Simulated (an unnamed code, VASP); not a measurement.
## Two plane-wave programs on GaAuC2N2

```xyz
6
Lattice="4.4551 0.0000 0.0000 -0.3694 4.5093 0.0000 -1.1662 -1.4052 6.3560" Properties=species:S:1:pos:R:3 pbc="T T T"
Ga    0.0000    0.0000    0.0000
C     3.1044    3.4041    1.1876
C    -0.1848   -0.3001    5.1684
Au    1.4598    1.5520    3.1780
N     2.4988    2.7222    1.9205
N     0.4207    0.3819    4.4355
```

Alike in both runs: task single point; functional PBE; k mesh 4 × 4 × 4; occupations gaussian, width 0.1 eV; no spin polarisation.

|  | VASP | unnamed code |
| --- | --- | --- |
| version | VASP 6.6.1 | unnamed code |
| potentials or method | VASP PAW PBE potentials, release 64 (Ga_d, C, Au, N) | scalar-relativistic, plane waves, PAW |
| plane-wave cutoff (eV) | 520 | 420 |
| valence electrons in the cell | 42 | 50 |

The unnamed code gave:

```
gap on the k mesh at the Fermi level (eV)                     : none
pressure (GPa)                                                : -3.9
traceless stress, the component that is largest in VASP (GPa) : -4.10
rms of the force components (eV/Å)                            : 1.189
```

**Question.** Estimate VASP's values.

**Answer.** gap on the k mesh at the Fermi level (eV): none; pressure (GPa): -3.7; traceless stress, the component that is largest in VASP (GPa): -3.88; rms of the force components (eV/Å): 1.363.

Atom by atom the forces differ by 0.174 eV/Å (rms over components). A gap of «none» marks a metal or a gap that the smearing closes. VASP's potentials hold 42 valence electrons a cell and the unnamed code's 50, so a difference there can come from the potentials and not from the codes.

The k mesh is coarse, so the values compare programs but aren't converged. Neither program's run includes spin-orbit coupling. Noted on VASP's run: the standard files for N, O and F lose accuracy on very short bonds.

Cost of the runs:

|  | VASP | unnamed code |
| --- | --- | --- |
| wall time | not given | 6.8 s |
| run on | 1 core | 1 thread |
| processor | virtual AMD Turin | Intel Xeon Platinum 8488C (Sapphire Rapids) |
| launch command | `mpirun -np 1 vasp_std > vasp.out` | `dft run input.yaml --threads 1 --pin off --max-ram 2560MiB --backend cpu --events-out ev --progress --plain --runs-dir out` |

Each time is that of a single run on a host shared with other jobs, which can slow it. A time includes anything else that the run computed. The unnamed code was a development build.
